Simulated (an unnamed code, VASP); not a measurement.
**One calculation of Al2P3, two programs**

```
CELL_PARAMETERS angstrom
6.80094 0.00000 0.00000
0.00000 6.80094 0.00000
0.00000 0.00000 3.37316
ATOMIC_POSITIONS crystal
Al 0.35202 0.85202 0.00000
Al 0.14798 0.35202 0.00000
Al 0.64798 0.14798 0.00000
Al 0.85202 0.64798 0.00000
P 0.00000 0.00000 0.00000
P 0.50000 0.50000 0.00000
P 0.15265 0.65265 0.50000
P 0.34735 0.15265 0.50000
P 0.84735 0.34735 0.50000
P 0.65265 0.84735 0.50000
```

Alike in both runs: functional PBE; k mesh 4 × 4 × 6; occupations gaussian, width 0.1 eV; no spin polarisation.

The unnamed code relaxed the structure, and its values are those at the end. VASP's run is a single point on that final structure, the one shown.

```csv
,VASP,unnamed code
version,VASP 6.6.1,unnamed code
potentials or method,"VASP PAW PBE potentials, release 64 (Al, P)","scalar-relativistic, plane waves, PAW"
plane-wave cutoff (eV),520,420
valence electrons in the cell,42,42
```

|  | VASP | unnamed code | unnamed code less VASP |
| --- | --- | --- | --- |
| gap on the k mesh at the Fermi level (eV) | none | none | - |
| pressure (GPa) | -0.1 | 0.0 | +0.09 |
| rms of the force components (eV/Å) | 0.015 | 0.017 | +0.0021 |

A gap of «none» marks a metal or a gap that the smearing closes.

Cost of the runs:

- unnamed code: 32 s of wall time on 1 thread of an Intel Xeon 6975P-C (Granite Rapids), started by `dft run input.yaml --threads 1 --pin off --max-ram 2560MiB --backend cpu --events-out ev --progress --plain --runs-dir out`.

Each time is that of a single run on a shared host, so it is rough. The unnamed code's time covers its whole relaxation, of 7 steps. The unnamed code was a development build.
